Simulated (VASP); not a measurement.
# Ta8Se15 (a cell with a defect) in VASP: single point with PBEsol

Aim: the single point of Ta8Se15 (a cell with a defect) with PBEsol.

All numbers are computed with VASP 6.6.1; they aren't measurements. Logs are shortened: lines on timing, memory, paths and dates and some standing lists are left out, and cuts for length are marked.

## 1. The cell of the first run

The cell holds a defect, 23 atoms: a = 6.842 Å, b = 6.842 Å, c = 12.677 Å, α = 90.00°, β = 90.00°, γ = 120.00°.

## 2. Single point, PBEsol

INCAR

```
  ALGO = Normal
  EDIFF = 1E-7
  ENCUT = 520
  GGA = PS
  ISIF = 2
  ISMEAR = -1
  LASPH = True
  LCHARG = False
  LREAL = Auto
  LWAVE = False
  NBANDS = 106
  NELM = 100
  PREC = Accurate
  SIGMA = 0.05
```

KPOINTS

```
k-points
0
Gamma
  3 3 1
```

POSCAR

```
Ta8Se15
1.0
    6.8421936900      0.0000014300      0.0000000000
   -3.4210956000      5.9255142700      0.0000000000
    0.0000000000      0.0000000000     12.6770044300
Ta Se
8 15
Direct
   -0.0216827295     -0.0431459545      0.2455071320
   -0.0043269060     -0.0084512485      0.7505441883
   -0.0216853817      0.5226484808      0.2455061065
   -0.0043334701      0.5054224612      0.7505423740
    0.5002453825      0.0007225170      0.2458061774
    0.5003091356      0.0008058853      0.7517738163
    0.5440966873      0.5226515507      0.2455023201
    0.5095797685      0.5054361756      0.7505408752
    0.1669039001      0.3340455648      0.1560404913
    0.3333098769      0.1677973384      0.6209059122
    0.3323160534      0.1687967456      0.8813184583
    0.1688608598      0.8350277348      0.1090084024
    0.3333157772      0.6668223792      0.6209074110
    0.1715825927      0.8363850847      0.3827322951
    0.3323212571      0.6648277846      0.8813156974
    0.6659424633      0.3321132914      0.1090081657
    0.8342906241      0.1677933360      0.6209037035
    0.6645683899      0.3293823896      0.3827229869
    0.8362859723      0.1687905486      0.8813241379
    0.6659410968      0.8350345341      0.1090087179
    0.8336513426      0.6674730036      0.6152363552
    0.6645692673      0.8363810842      0.3827268521
    0.8336473904      0.6674718223      0.8851539859
```

Potentials or basis: VASP PAW PBE potentials, release 64 (Ta_pv, Se).

Started as:

```sh
$ cat potpaw_PBE.64/Ta_pv/POTCAR potpaw_PBE.64/Se/POTCAR > POTCAR
$ mpirun -np 1 vasp_std > vasp.out
```

OUTCAR:

```text
EDIFF = 1E-7
   ENCUT = 520
   GGA = PS
   ISIF = 2
   ISMEAR = -1
   LASPH = True
   LREAL = Auto
   NELM = 100
   PREC = Accurate

 ion  position               nearest neighbor table
   1  0.978  0.957  0.246-   9 2.51  12 2.54  20 2.54  14 2.56  22 2.56   3 2.97   7 2.97   5 3.43
                             5 3.43
   2  0.996  0.992  0.751-  23 2.57  21 2.57  17 2.59  10 2.59  19 2.59  11 2.59   8 3.33   4 3.33
                             6 3.42   6 3.42   4 3.52   8 3.52
   3  0.978  0.523  0.246-   9 2.51  16 2.54  12 2.54  18 2.56  14 2.56   1 2.97   7 2.97   5 3.43
                             5 3.43
   4  0.996  0.505  0.751-  23 2.57  21 2.57  17 2.59  13 2.59  19 2.59  15 2.59   8 3.33   2 3.33
                             6 3.42   6 3.42   2 3.52   8 3.52
   5  0.500  0.001  0.246-  18 2.61  22 2.61  14 2.61  20 2.62  12 2.62  16 2.62   1 3.43   7 3.43
                             3 3.43   3 3.43   7 3.43   1 3.43
   6  0.500  0.001  0.752-  15 2.58  11 2.58  19 2.58  13 2.58  17 2.58  10 2.58   4 3.42   2 3.42
                             8 3.42   8 3.42   2 3.42   4 3.42
   7  0.544  0.523  0.246-   9 2.51  20 2.54  16 2.54  22 2.56  18 2.56   1 2.97   3 2.97   5 3.43
                             5 3.43
   8  0.510  0.505  0.751-  23 2.57  21 2.57  10 2.59  13 2.59  11 2.59  15 2.59   4 3.33   2 3.33
                             6 3.42   6 3.42   2 3.52   4 3.52
   9  0.167  0.334  0.156-   7 2.51   3 2.51   1 2.51
  10  0.333  0.168  0.621-   6 2.58   8 2.59   2 2.59
  11  0.332  0.169  0.881-   6 2.58   2 2.59   8 2.59
  12  0.169  0.835  0.109-   1 2.54   3 2.54   5 2.62
  13  0.333  0.667  0.621-   6 2.58   8 2.59   4 2.59
  14  0.172  0.836  0.383-   1 2.56   3 2.56   5 2.61
  15  0.332  0.665  0.881-   6 2.58   8 2.59   4 2.59
  16  0.666  0.332  0.109-   3 2.54   7 2.54   5 2.62
  17  0.834  0.168  0.621-   6 2.58   4 2.59   2 2.59
  18  0.665  0.329  0.383-   3 2.56   7 2.56   5 2.61
  19  0.836  0.169  0.881-   6 2.58   2 2.59   4 2.59
  20  0.666  0.835  0.109-   7 2.54   1 2.54   5 2.62
  21  0.834  0.667  0.615-   4 2.57   8 2.57   2 2.57
  22  0.665  0.836  0.383-   7 2.56   1 2.56   5 2.61
  23  0.834  0.667  0.885-   4 2.57   8 2.57   2 2.57

  LATTYP: Found a hexagonal cell.
 ALAT       =     6.8421936900
 C/A-ratio  =     1.8527690101

  Lattice vectors:

 A1 = (   6.8421936900,   0.0000014300,   0.0000000000)
 A2 = (  -3.4210956000,   5.9255142700,   0.0000000000)
 A3 = (   0.0000000000,   0.0000000000,  12.6770044300)

Analysis of symmetry for initial positions (statically):
=====================================================================
 Subroutine PRICEL returns:
 Original cell was already a primitive cell.

 Routine SETGRP: Setting up the symmetry group for a
 hexagonal supercell.

 Subroutine GETGRP returns: Found  1 space group operations
 (whereof  1 operations were pure point group operations)
 out of a pool of 24 trial point group operations.

The static configuration has the point symmetry C_1 .

Analysis of symmetry for dynamics (positions and initial velocities):
=====================================================================
 Subroutine PRICEL returns:
 Original cell was already a primitive cell.

 Routine SETGRP: Setting up the symmetry group for a
 hexagonal supercell.

 Subroutine GETGRP returns: Found  1 space group operations
 (whereof  1 operations were pure point group operations)
 out of a pool of 24 trial point group operations.

The dynamic configuration has the point symmetry C_1 .

 Subroutine INISYM returns: Found  1 space group operations
 (whereof  1 operations are pure point group operations),
 and found     1 'primitive' translations

----------------------------------------------------------------------------------------

                                     Primitive cell

  volume of cell :     513.9704

  direct lattice vectors                    reciprocal lattice vectors
     6.842193690  0.000001430  0.000000000     0.146151940  0.084380821  0.000000000
    -3.421095600  5.925514270  0.000000000    -0.000000035  0.168761703  0.000000000
     0.000000000  0.000000000 12.677004430     0.000000000  0.000000000  0.078882989

  length of vectors
     6.842193690  6.842193688 12.677004430     0.168761703  0.168761703  0.078882989

  position of ions in fractional coordinates (direct lattice)
     0.978317270  0.956854046  0.245507132
     0.995673094  0.991548751  0.750544188
     0.978314618  0.522648481  0.245506107
     0.995666530  0.505422461  0.750542374
     0.500245382  0.000722517  0.245806177
     0.500309136  0.000805885  0.751773816
[... 15 lines left out ...]
     0.664569267  0.836381084  0.382726852
     0.833647390  0.667471822  0.885153986

  ion indices of the primitive-cell ions
   primitive index   ion index
                 1           1
                 2           2
                 3           3
                 4           4
                 5           5
                 6           6
[... 15 lines left out ...]
                22          22
                23          23

----------------------------------------------------------------------------------------

 KPOINTS: k-points

Automatic generation of k-mesh.
 Grid dimensions read from file:
 generate k-points for:    3    3    1

 Generating k-lattice:

  Cartesian coordinates                     Fractional coordinates (reciprocal lattice)
     0.048717313  0.028126940  0.000000000     0.333333333 -0.000000000  0.000000000
    -0.000000012  0.056253901  0.000000000     0.000000000  0.333333333  0.000000000
     0.000000000  0.000000000  0.078882989     0.000000000  0.000000000  1.000000000

  Length of vectors
     0.056253901  0.056253901  0.078882989

  Shift w.r.t. Gamma in fractional coordinates (k-lattice)
     0.000000000  0.000000000  0.000000000

 Subroutine IBZKPT returns following result:
 ===========================================

 Found      5 irreducible k-points:

 Following reciprocal coordinates:
            Coordinates               Weight
  0.000000  0.000000  0.000000      1.000000
  0.333333  0.000000  0.000000      2.000000
  0.000000  0.333333  0.000000      2.000000
 -0.333333  0.333333  0.000000      2.000000
  0.333333  0.333333  0.000000      2.000000
   k-points           NKPTS =      5   k-points in BZ     NKDIM =      5   number of bands    NBANDS=    106
   number of dos      NEDOS =    301   number of ions     NIONS =     23
   total plane-waves  NPLWV = 279936
   dimension x,y,z NGX =    54 NGY =   54 NGZ =   96
   dimension x,y,z NGXF=   108 NGYF=  108 NGZF=  192
   ions per type =               8  15
   NGX,Y,Z   is equivalent  to a cutoff of  13.12, 13.12, 12.59 a.u.
   NGXF,Y,Z  is equivalent  to a cutoff of  26.24, 26.24, 25.18 a.u.
 SYSTEM =  unknown system
   PREC   = accura    normal or accurate (medium, high low for compatibility)
   ISTART =      0    job   : 0-new  1-cont  2-samecut
   ICHARG =      2    charge: 1-file 2-atom 10-const
   ISPIN  =      1    spin polarized calculation?
   LNONCOLLINEAR =      F non collinear calculations
   LSORBIT =      F    spin-orbit coupling
   LASPH  =      T    aspherical Exc in radial PAW
   ENCUT  =  520.0 eV  38.22 Ry    6.18 a.u.  12.72 12.72 23.57*2*pi/ulx,y,z
   NELM   =    100;   NELMIN=  2; NELMDL= -5     # of ELM steps
   EDIFF  = 0.1E-06   stopping-criterion for ELM
   LREAL  =      T    real-space projection
   EDIFFG = 0.1E-05   stopping-criterion for IOM
   NSW    =      0    number of steps for IOM
   IBRION =     -1    ionic relax: 0-MD 1-quasi-New 2-CG
   NFREE  =      0    steps in history (QN), initial steepest desc. (CG)
   ISIF   =      2    stress and relaxation
   ISYM   =      2    0-nonsym 1-usesym 2-fastsym
   POTIM  = 0.5000    time-step for ionic-motion
   TEBEG  =    0.0;   TEEND  =   0.0 temperature during run
   PSTRESS=    0.0 pullay stress
   NELECT =     178.0000    total number of electrons
   NUPDOWN=      -1.0000    fix difference up-down
   EMIN   =  10.00;   EMAX   =-10.00  energy-range for DOS
   EFERMI =   0.00;   METHOD = LEGACY
   ISMEAR =    -1;   SIGMA  =   0.05  broadening in eV -4-tet -1-fermi 0-gaus
   EFERMI_NEDOS =   21; number of points for ismear=-14 and -15
   IALGO  =     38    algorithm
   IMIX   =      4    mixing-type and parameters
     AMIX     =   0.40;   BMIX     =  1.00
     AMIX_MAG =   1.60;   BMIX_MAG =  1.00
  volume/ion in A,a.u.               =      22.35       150.80
  Fermi-wavevector in a.u.,A,eV,Ry     =   1.149658  2.172539 17.983015  1.321714
  Thomas-Fermi vector in A             =   2.286327
   LORBIT       =      0    0 simple, 1 ext, 2 COOP (PROOUT), +10 PAW based schemes
   GGA     = PS    functional components
   LHFCALC =     F    Hartree Fock is set to
   AEXX    =    0.0000 exact exchange contribution
   IVDW    =     0    specifies the selected vdW correction
   LEPSILON=     F    determine dielectric tensor
   LRPA    =     F    only Hartree local field effects (RPA)
 non-spin polarized calculation
  energy-cutoff  :      520.00
  volume of cell :      513.97
 maximum number of plane-waves:     13860
 NGX is ok and might be reduce to    54
   NGX = 25   NGY = 25   NGZ = 47

 number of electron     178.0000002 magnetization

 Free energy of the ion-electron system (eV)
  ---------------------------------------------------
  ext. energy  EPLUGINS =         0.00000000
  ---------------------------------------------------
  free energy    TOTEN  =      -175.55589013 eV

  energy without entropy =     -175.44943965  energy(sigma->0) =     -175.50266489

 E-fermi :   3.9954     XC(G=0): -10.3249

 val. band max:        3.9486531629   @ k =   0.3333   0.0000   0.0000
 cond. band min:       4.0880227304   @ k =   0.0000   0.0000   0.0000
 fundamental gap:      0.1393695674
 Fermi energy:         3.9954198429

 k-point     1 :       0.0000    0.0000    0.0000
  band No.  band energies     occupation
      1     -30.9866      2.00000
      2     -30.9573      2.00000
      3     -30.9572      2.00000
      4     -30.8311      2.00000
      5     -30.7968      2.00000
      6     -30.7968      2.00000
[... 509 lines left out ...]
    100       6.4330      0.00000
    101       6.4412      0.00000
 [bands above 101 left out]

------------------------ aborting loop because EDIFF is reached ----------------------------------------

  FORCE on cell =-STRESS in cart. coord.  units (eV):
  Direction    XX          YY          ZZ          XY          YZ          ZX
  --------------------------------------------------------------------------------------
  -------------------------------------------------------------------------------------
  Total        1.6183750      1.6096969      4.0808078      0.0013582     -0.0038015     -0.0017492
  in kB        5.0448891      5.0178373     12.7209229      0.0042340     -0.0118504     -0.0054528
  external PRESSURE =       7.5945498 kB  Pullay stress =       0.0000000 kB

 VOLUME and BASIS-vectors are now :
 -----------------------------------------------------------------------------
  energy-cutoff  :      520.00
  volume of cell :      513.97
      direct lattice vectors                 reciprocal lattice vectors
     6.842193690  0.000001430  0.000000000     0.146151940  0.084380821  0.000000000
    -3.421095600  5.925514270  0.000000000    -0.000000035  0.168761703  0.000000000
     0.000000000  0.000000000 12.677004430     0.000000000  0.000000000  0.078882989

 POSITION                                       TOTAL-FORCE (eV/Angst)
 -----------------------------------------------------------------------------------
      3.42035      5.66985      3.11229        -0.000676      0.003939      0.012432
      3.42041      5.87544      9.51465        -0.000089     -0.001952      0.001912
      4.90579      3.09696      3.11228         0.003608     -0.002201      0.011773
      5.08344      2.99489      9.51463        -0.000397      0.001139      0.003271
      3.42030      0.00428      3.11609        -0.000164     -0.000826     -0.003238
      3.42045      0.00478      9.53024        -0.000162      0.001079      0.002443
[... 15 lines left out ...]
      1.68577      4.95599      4.85183        -0.013927      0.007600      0.053296
      3.42049      3.95511     11.22110         0.000258     -0.001829      0.046885
 -----------------------------------------------------------------------------------
    total drift:                                0.001869      0.007084     -0.037184

  FREE ENERGIE OF THE ION-ELECTRON SYSTEM (eV)
  ---------------------------------------------------
  free  energy   TOTEN  =      -175.5558901283 eV

  energy  without entropy=     -175.4494396515  energy(sigma->0) =     -175.50266489
```

Run time: 14 min. Hardware: 1 thread of Oxide Virtual Turin-like, shared host; peak memory 0.62 GiB.

Results:

```yaml
Free_energy: -175.5559 eV
Pressure: 0.8 GPa
Largest_force: 0.056 eV/Å
Band_gap_on_the_k_mesh: zero (bands 89 and 90 overlap by 0.22 eV)
```

Forces in eV/Å, atoms in the order of the input:
```
Ta  -0.001  0.004  0.012
Ta   0.000 -0.002  0.002
Ta   0.004 -0.002  0.012
Ta   0.000  0.001  0.003
Ta   0.000 -0.001 -0.003
Ta   0.000  0.001  0.002
Ta  -0.003 -0.002  0.012
Ta   0.000  0.001  0.003
Se   0.000 -0.002 -0.035
Se   0.002 -0.004 -0.053
Se  -0.006  0.003  0.042
Se   0.007  0.007 -0.045
Se   0.001 -0.003 -0.048
Se   0.013  0.007  0.053
Se   0.001  0.001  0.040
Se   0.000 -0.008 -0.047
Se  -0.002 -0.006 -0.052
Se  -0.001 -0.011  0.054
Se   0.006  0.003  0.043
Se  -0.007  0.006 -0.045
Se  -0.001  0.002 -0.050
Se  -0.014  0.008  0.053
Se   0.000 -0.002  0.047
```

Stress tensor (GPa, compression positive):
```
0.50 0.00 0.00
0.00 0.50 0.00
0.00 0.00 1.27
```

Caveat: the k points lie up to 0.50 Å⁻¹ apart; the PAW data sets were made with another functional, which shifts forces and pressure a little; spin-orbit coupling is left out, which moves the levels of the heavy elements.

The gap in the log of VASP goes by the Fermi energy; the results here count the filled bands.